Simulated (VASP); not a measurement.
Write the native input for VASP 6.6.1 that does the following.

- Task: electric field gradients
- Functional: LDA
- Potentials or basis: VASP PAW LDA potentials, release 64 (Sc_sv, Cu)
- Cutoff: 520 eV
- k mesh: 11 × 11 × 11
- Occupations: fermi-dirac, width 0.05 eV
- Spin: no spin polarisation
- Dipole correction: no
- Further INCAR settings: ALGO = Normal; EDIFF = 1e-08; NBANDS = 18

The structure of ScCu lies in POSCAR:

```
ScCu
1.0
    3.1908800000      0.0000000000      0.0000000000
    0.0000000000      3.1908800000      0.0000000000
    0.0000000000      0.0000000000      3.2560000000
Sc Cu
1 1
Direct
    0.5000000000      0.5000000000      0.5000000000
    0.0000000000      0.0000000000      0.0000000000
```

This cell differs from its parent crystal: equal xx and yy strain of -2 %.

The input as run:

INCAR

```
  ALGO = Normal
  EDIFF = 1E-8
  ENCUT = 520
  GGA = CA
  ISIF = 2
  ISMEAR = -1
  LASPH = T
  LCHARG = F
  LEFG = T
  LREAL = F
  LWAVE = F
  NBANDS = 18
  NELM = 60
  PREC = Accurate
  SIGMA = 0.05
```

KPOINTS

```
k-points
0
Gamma
  11 11 11
```

Potentials or basis: VASP PAW LDA potentials, release 64 (Sc_sv, Cu).

Command:

```bash
$ cat potpaw_LDA.64/Sc_sv/POTCAR potpaw_LDA.64/Cu/POTCAR > POTCAR
$ mpirun -np 1 vasp_std > vasp.out
```

It gave:

The pressure is -3.8 GPa. The band gap on the k mesh is zero (bands 11 and 12 overlap by 1.90 eV) and the largest electric field gradient by atom is Sc -3.3; Cu -1.1 V/Å².

Caveat: the cell differs from its parent crystal (equal xx and yy strain of -2 %); the cell stands under tension; without QUAD_EFG the Cq values of the log hold for a quadrupole moment of 1 mb, not for the nuclei.

It took 96 s on 1 thread of Oxide Virtual Turin-like Processor (shared host), peak memory 0.16 GiB.
